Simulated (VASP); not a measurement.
Wanted: the native input for a VASP 6.6.1 run.

```yaml
Task: single point
Functional: PBEsol
Potentials_or_basis: VASP PAW PBE potentials, release 64 (Ra_sv, Si)
Cutoff: 500 eV
k_mesh: 8 × 8 × 8
Occupations: gaussian, width 0.05 eV
Spin: no spin polarisation
Dipole_correction: no
Further_INCAR_settings: ALGO = Normal; EDIFF = 1e-06; NBANDS = 16
```

The structure of RaSi2 lies in POSCAR:

```
RaSi2
1.0
    0.0000000000      3.7243664241      3.7243664241
    3.7243664241      0.0000000000      3.7243664241
    3.7243664241      3.7243664241      0.0000000000
Ra Si
1 2
Direct
    0.0000000000      0.0000000000      0.0000000000
    0.2500000000      0.2500000000      0.2500000000
    0.7500000000      0.7500000000      0.7500000000
```

One way to write it, as run:

INCAR

```
SYSTEM = RaSi2
PREC = Accurate
ENCUT = 500
EDIFF = 1E-6
ISMEAR = 0
SIGMA = 0.05
LREAL = .False.
LASPH = .True.
NELM = 120
ALGO = Normal
ISIF = 2
LWAVE = .False.
LCHARG = .False.
GGA = PS
NBANDS = 16
GGA_COMPAT = .False.
```

KPOINTS

```
Automatic mesh
0
Gamma
  8 8 8
  0 0 0
```

Potentials or basis: VASP PAW PBE potentials, release 64 (Ra_sv, Si).

Launch:

```bash
$ cat potpaw_PBE.64/Ra_sv/POTCAR potpaw_PBE.64/Si/POTCAR > POTCAR
$ mpirun -np 1 vasp_std > vasp.out
```

It gave:

```yaml
Pressure: -1.0 GPa
Band_gap_on_the_k_mesh: zero (bands 9 and 10 overlap by 0.36 eV)
```

Caveat: the PAW data sets were made with another functional, which shifts forces and pressure a little; spin-orbit coupling is left out, which moves the levels of the heavy elements.

Run time: 78 s on 1 thread of Intel Xeon 8259CL, on a shared host, peak memory 0.28 GiB.
